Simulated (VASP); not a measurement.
Ag: relaxation of cell and atoms with LDA

Ag:

```
Ag
1.0
     0.00000    2.00434    2.00434
     2.00434    0.00000    2.00434
     2.00434    2.00434    0.00000
Ag
1
Direct
  0.00000 0.00000 0.00000
```

```json
{"Program": "VASP 6.6.1", "Task": "relaxation of cell and atoms", "Functional": "LDA", "Potentials or basis": "VASP PAW LDA potentials, release 64 (Ag)", "Cutoff": "500 eV", "k mesh": "18 × 18 × 18", "Occupations": "gaussian, width 0.1 eV", "Spin": "no spin polarisation", "Dipole correction": "no", "Further INCAR settings": "ALGO = Normal; EDIFF = 1e-07; IBRION = 2; EDIFFG = -0.002; NSW = 100; ISIF = 3"}
```

* Relaxed volume: 16.05 Å³/atom
* Relaxed cell: a = 2.831 Å, b = 2.831 Å, c = 2.831 Å, α = 60.00°, β = 60.00°, γ = 60.00°
* Space group after relaxing (to 0.1 Å): Fm-3m (No. 225)
* Energy gained by relaxing: 0.1 meV/atom
* Ionic steps: 3
* Pressure after relaxing: 0.0 GPa
* Band gap on the k mesh: zero (an odd number of electrons rules out a gap without spin polarisation)

Final structure:
```
Ag
1.0
     0.00000    2.00192    2.00192
     2.00192    0.00000    2.00192
     2.00192    2.00192    0.00000
Ag
1
Cartesian
  0.0000 0.0000 0.0000
```

Levels at points of the mesh, in eV from the Fermi level:
| k point | band 4 | band 5 | band 6 | band 7 | band 8 | band 9 |
| --- | --- | --- | --- | --- | --- | --- |
| (0.00, 0.00, 0.00) | -4.98 | -3.81 | -3.81 | 16.16 | 20.02 | 20.02 |
| (0.50, 0.00, 0.00) | -2.91 | -2.91 | -0.58 | 3.95 | 15.42 | 18.37 |
| (0.50, 0.50, 0.00) | -2.68 | -2.68 | 1.51 | 7.23 | 10.89 | 10.89 |

It took 80 s on 1 thread of Intel(R) Xeon(R) Processor (Emerald Rapids) (shared host), peak memory 0.15 GiB.

LDA usually gives volumes a few per cent too small. Zero-point motion and thermal expansion aren't in these numbers.
